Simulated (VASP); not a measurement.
Set up this calculation in VASP 6.6.1, as the native input.

```
Task                   : single point
Functional             : r2SCAN
Potentials or basis    : VASP PAW PBE potentials, release 64 (Tl_d, Cl)
Cutoff                 : 550 eV
k mesh                 : 7 × 7 × 7
Occupations            : fermi-dirac, width 0.05 eV
Spin                   : no spin polarisation
Dipole correction      : no
Further INCAR settings : ALGO = Normal; EDIFF = 1e-06; NBANDS = 17
```

The system is TlCl.

```
Tl Cl
1.0
     3.80827    0.00000    0.00000
     0.00000    3.80827    0.00000
     0.00000    0.00000    3.80827
Tl Cl
1 1
Cartesian
  0.0000 0.0000 0.0000
  1.9041 1.9041 1.9041
```

One way to write it, as run:

POSCAR

```
TlCl
1.0
    3.8082676810      0.0000000000      0.0000000000
    0.0000000000      3.8082676810      0.0000000000
    0.0000000000      0.0000000000      3.8082676810
Tl Cl
1 1
Direct
    0.0000000000      0.0000000000      0.0000000000
    0.5000000000      0.5000000000      0.5000000000
```

INCAR.step1

```
SYSTEM = TlCl
PREC = Accurate
ENCUT = 550
ISMEAR = -1
SIGMA = 0.05
LREAL = .FALSE.
LASPH = .TRUE.
NELM = 120
NBANDS = 17
GGA = PE
ALGO = Normal
EDIFF = 1E-5
LWAVE = .TRUE.
LCHARG = .FALSE.
GGA_COMPAT = .FALSE.
```

INCAR.step2

```
SYSTEM = TlCl
PREC = Accurate
ENCUT = 550
EDIFF = 1E-6
ISMEAR = -1
SIGMA = 0.05
LREAL = .FALSE.
LASPH = .TRUE.
NELM = 120
ALGO = Normal
ISIF = 2
LWAVE = .FALSE.
LCHARG = .FALSE.
METAGGA = R2SCAN
LMIXTAU = .TRUE.
NBANDS = 17
ISTART = 1
GGA_COMPAT = .FALSE.
```

KPOINTS

```
Automatic mesh
0
G
  7 7 7
  0 0 0
```

Potentials or basis: VASP PAW PBE potentials, release 64 (Tl_d, Cl).

The run is started by

```sh
$ cat potpaw_PBE.64/Tl_d/POTCAR potpaw_PBE.64/Cl/POTCAR > POTCAR
$ cp INCAR.step1 INCAR
$ mpirun -np 1 vasp_std > vasp.out
$ cp INCAR.step2 INCAR
$ mpirun -np 1 vasp_std > vasp.out
```

Results of the run:

* Pressure: 0.6 GPa
* Band gap on the k mesh: 2.92 eV

Caveat: the PAW data sets were made with another functional, which shifts forces and pressure a little; spin-orbit coupling is left out, which moves the levels of the heavy elements; an odd mesh through Γ misses points on the zone boundary, where band edges can lie.

Wall time 55 s on 1 thread of Intel(R) Xeon(R) Platinum 8488C (Sapphire Rapids), with other jobs on the host, peak memory 0.18 GiB.
